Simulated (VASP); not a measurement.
# Cr in VASP: single point with revPBE

Aim: the single point of Cr with revPBE.

Program: VASP 6.6.1. These are calculated values, not measurements. Logs are shortened: lines on timing, memory, paths and dates and some standing lists are left out, and cuts for length are marked.

### Step 1. The cell of the first run

The cell holds a single atom in a box, 1 atom: a = 14.000 Å, b = 14.400 Å, c = 14.800 Å, α = 90.00°, β = 90.00°, γ = 90.00°.

### Step 2. Single point, revPBE, collinear spin, ferromagnetic start

File INCAR:

```
PREC     = Accurate       # precision mode
ENCUT    = 400            # plane-wave cutoff, eV
EDIFF    = 1E-6           # SCF threshold, eV
ISMEAR   = -1             # smearing method
SIGMA    = 0.01           # smearing width, eV
LREAL    = False          # projectors in reciprocal space
LASPH    = True           # aspherical terms in the spheres
NELM     = 200            # most SCF steps
ALGO     = Normal         # electronic algorithm
ISIF     = 2              # what is computed and relaxed
LWAVE    = False          # write WAVECAR
LCHARG   = False          # write CHGCAR
ISPIN    = 2              # spin polarisation
MAGMOM   = 4              # initial moments
LORBIT   = 11             # projections on sites
LMAXMIX  = 4              # l up to which the mixer works
GGA      = RE             # functional
ISYM     = 0            
NBANDS   = 16             # bands
GGA_COMPAT= False
```

File KPOINTS:

```
regular mesh
0
Gamma
  1 1 1
```

File POSCAR:

```
Cr
1.0
   14.0000000000      0.0000000000      0.0000000000
    0.0000000000     14.4000000000      0.0000000000
    0.0000000000      0.0000000000     14.8000000000
Cr
1
Direct
    0.5000000000      0.5000000000      0.5000000000
```

Potentials or basis: VASP PAW PBE potentials, release 64 (Cr_pv).

Started as:

```bash
cat potpaw_PBE.64/Cr_pv/POTCAR > POTCAR
mpirun -np 1 vasp_gam > vasp.out
```

OUTCAR:

```text
PREC = Accurate
   ENCUT = 400
   EDIFF = 1E-6
   ISMEAR = -1
   LREAL = False
   LASPH = True
   NELM = 200
   ISIF = 2
   ISPIN = 2
   LORBIT = 11
   GGA = RE
   ISYM = 0

 ion  position               nearest neighbor table
   1  0.500  0.500  0.500-

IMPORTANT INFORMATION: All symmetrisations will be switched off!
NOSYMM: (Re-)initialisation of all symmetry stuff for point group C_1.

----------------------------------------------------------------------------------------

                                     Primitive cell

  volume of cell :    2983.6800

  direct lattice vectors                    reciprocal lattice vectors
    14.000000000  0.000000000  0.000000000     0.071428571  0.000000000  0.000000000
     0.000000000 14.400000000  0.000000000     0.000000000  0.069444444  0.000000000
     0.000000000  0.000000000 14.800000000     0.000000000  0.000000000  0.067567568

  length of vectors
    14.000000000 14.400000000 14.800000000     0.071428571  0.069444444  0.067567568

  position of ions in fractional coordinates (direct lattice)
     0.500000000  0.500000000  0.500000000

  ion indices of the primitive-cell ions
   primitive index   ion index
                 1           1

----------------------------------------------------------------------------------------

 KPOINTS: regular mesh

Automatic generation of k-mesh.
 Grid dimensions read from file:
 generate k-points for:    1    1    1

 Generating k-lattice:

  Cartesian coordinates                     Fractional coordinates (reciprocal lattice)
     0.071428571  0.000000000  0.000000000     1.000000000  0.000000000  0.000000000
     0.000000000  0.069444444  0.000000000     0.000000000  1.000000000  0.000000000
     0.000000000  0.000000000  0.067567568     0.000000000  0.000000000  1.000000000

  Length of vectors
     0.071428571  0.069444444  0.067567568

  Shift w.r.t. Gamma in fractional coordinates (k-lattice)
     0.000000000  0.000000000  0.000000000

 Subroutine IBZKPT returns following result:
 ===========================================

 Found      1 irreducible k-points:

 Following reciprocal coordinates:
            Coordinates               Weight
  0.000000  0.000000  0.000000      1.000000
   k-points           NKPTS =      1   k-points in BZ     NKDIM =      1   number of bands    NBANDS=     16
   number of dos      NEDOS =    301   number of ions     NIONS =      1
   total plane-waves  NPLWV = 903168
   dimension x,y,z NGX =    96 NGY =   96 NGZ =   98
   dimension x,y,z NGXF=   192 NGYF=  192 NGZF=  196
   ions per type =               1
   NGX,Y,Z   is equivalent  to a cutoff of  11.40, 11.08, 11.01 a.u.
   NGXF,Y,Z  is equivalent  to a cutoff of  22.80, 22.17, 22.02 a.u.
 SYSTEM =  unknown system
   PREC   = accura    normal or accurate (medium, high low for compatibility)
   ISTART =      0    job   : 0-new  1-cont  2-samecut
   ICHARG =      2    charge: 1-file 2-atom 10-const
   ISPIN  =      2    spin polarized calculation?
   LNONCOLLINEAR =      F non collinear calculations
   LSORBIT =      F    spin-orbit coupling
   LASPH  =      T    aspherical Exc in radial PAW
   ENCUT  =  400.0 eV  29.40 Ry    5.42 a.u.  22.83 23.48 24.14*2*pi/ulx,y,z
   NELM   =    200;   NELMIN=  2; NELMDL= -5     # of ELM steps
   EDIFF  = 0.1E-05   stopping-criterion for ELM
   LREAL  =      F    real-space projection
   EDIFFG = 0.1E-04   stopping-criterion for IOM
   NSW    =      0    number of steps for IOM
   IBRION =     -1    ionic relax: 0-MD 1-quasi-New 2-CG
   NFREE  =      0    steps in history (QN), initial steepest desc. (CG)
   ISIF   =      2    stress and relaxation
   ISYM   =      0    0-nonsym 1-usesym 2-fastsym
   POTIM  = 0.5000    time-step for ionic-motion
   TEBEG  =    0.0;   TEEND  =   0.0 temperature during run
   PSTRESS=    0.0 pullay stress
   NELECT =      12.0000    total number of electrons
   NUPDOWN=      -1.0000    fix difference up-down
   EMIN   =  10.00;   EMAX   =-10.00  energy-range for DOS
   EFERMI =   0.00;   METHOD = LEGACY
   ISMEAR =    -1;   SIGMA  =   0.01  broadening in eV -4-tet -1-fermi 0-gaus
   EFERMI_NEDOS =   21; number of points for ismear=-14 and -15
   IALGO  =     38    algorithm
   IMIX   =      4    mixing-type and parameters
     AMIX     =   0.40;   BMIX     =  1.00
     AMIX_MAG =   1.60;   BMIX_MAG =  1.00
  volume/ion in A,a.u.               =    2983.68     20134.87
  Fermi-wavevector in a.u.,A,eV,Ry     =   0.260346  0.491983  0.922205  0.067780
  Thomas-Fermi vector in A             =   1.088001
   LORBIT       =     11    0 simple, 1 ext, 2 COOP (PROOUT), +10 PAW based schemes
   GGA     = RE    functional components
   LHFCALC =     F    Hartree Fock is set to
   AEXX    =    0.0000 exact exchange contribution
   IVDW    =     0    specifies the selected vdW correction
   LEPSILON=     F    determine dielectric tensor
   LRPA    =     F    only Hartree local field effects (RPA)
 spin polarized calculation
  energy-cutoff  :      400.00
  volume of cell :     2983.68
 maximum number of plane-waves:     27122
 NGX is ok and might be reduce to    90

 number of electron      12.0000014 magnetization       6.0000015

 Free energy of the ion-electron system (eV)
  ---------------------------------------------------
  ext. energy  EPLUGINS =         0.00000000
  ---------------------------------------------------
  free energy    TOTEN  =        -5.54893414 eV

  energy without entropy =       -5.54893414  energy(sigma->0) =       -5.54893414

 E-fermi :  -3.3234     XC(G=0):  -0.2978

 val. band max:       -3.5979484060   @ k =   0.0000   0.0000   0.0000
 cond. band min:      -1.4079232020   @ k =   0.0000   0.0000   0.0000
 fundamental gap:      2.1900252039
 Fermi energy:        -3.3233915424

 spin component 1

 k-point     1 :       0.0000    0.0000    0.0000
  band No.  band energies     occupation
      1     -46.1308      1.00000
      2     -46.1308      1.00000
      3     -46.1308      1.00000
      4      -4.3575      1.00000
      5      -3.5980      1.00000
      6      -3.5980      1.00000
[... 8 lines left out ...]
     15       0.4335      0.00000
     16       0.6536      0.00000
 Fermi energy:        -3.3233915424

 spin component 2

 k-point     1 :       0.0000    0.0000    0.0000
  band No.  band energies     occupation
      1     -41.7649      1.00000
      2     -41.7649      1.00000
      3     -41.7649      1.00000
      4      -1.4079      0.00000
      5       0.1303      0.00000
      6       0.4492      0.00000
[... 8 lines left out ...]
     15       0.7905      0.00000
     16       1.0421      0.00000

------------------------ aborting loop because EDIFF is reached ----------------------------------------

  FORCE on cell =-STRESS in cart. coord.  units (eV):
  Direction    XX          YY          ZZ          XY          YZ          ZX
  --------------------------------------------------------------------------------------
  -------------------------------------------------------------------------------------
  Total       -0.1332799     -0.1329771     -0.1337288     -0.0000009      0.0000012     -0.0000013
  in kB       -0.0715687     -0.0714061     -0.0718097     -0.0000005      0.0000006     -0.0000007
  external PRESSURE =      -0.0715948 kB  Pullay stress =       0.0000000 kB

 VOLUME and BASIS-vectors are now :
 -----------------------------------------------------------------------------
  energy-cutoff  :      400.00
  volume of cell :     2983.68
      direct lattice vectors                 reciprocal lattice vectors
    14.000000000  0.000000000  0.000000000     0.071428571  0.000000000  0.000000000
     0.000000000 14.400000000  0.000000000     0.000000000  0.069444444  0.000000000
     0.000000000  0.000000000 14.800000000     0.000000000  0.000000000  0.067567568

 POSITION                                       TOTAL-FORCE (eV/Angst)
 -----------------------------------------------------------------------------------
      7.00000      7.20000      7.40000         0.000000     -0.000000      0.000002
 -----------------------------------------------------------------------------------
    total drift:                                0.000000     -0.000000      0.000002

  FREE ENERGIE OF THE ION-ELECTRON SYSTEM (eV)
  ---------------------------------------------------
  free  energy   TOTEN  =        -5.5489341447 eV

  energy  without entropy=       -5.5489341447  energy(sigma->0) =       -5.54893414

 total charge

# of ion       s       p       d       tot
------------------------------------------
    1        0.253   5.975   4.340  10.568

 magnetization (x)

# of ion       s       p       d       tot
------------------------------------------
    1        0.253   0.003   4.340   4.596
```

Wall time 7.4 min (1 thread of Intel Xeon 8481C, shared host); peak memory 2 GiB.

What came out:

- Free energy: -5.5489 eV
- Pressure: 0.0 GPa
- Band gap on the k mesh: 2.19 eV
- Net moment: 6.00 μB per cell
- Site moments: Cr +4.60 μB
- Valence electrons inside the program's atomic spheres: Cr 10.57

Caveat: the PAW data sets were made with another functional, which shifts forces and pressure a little.
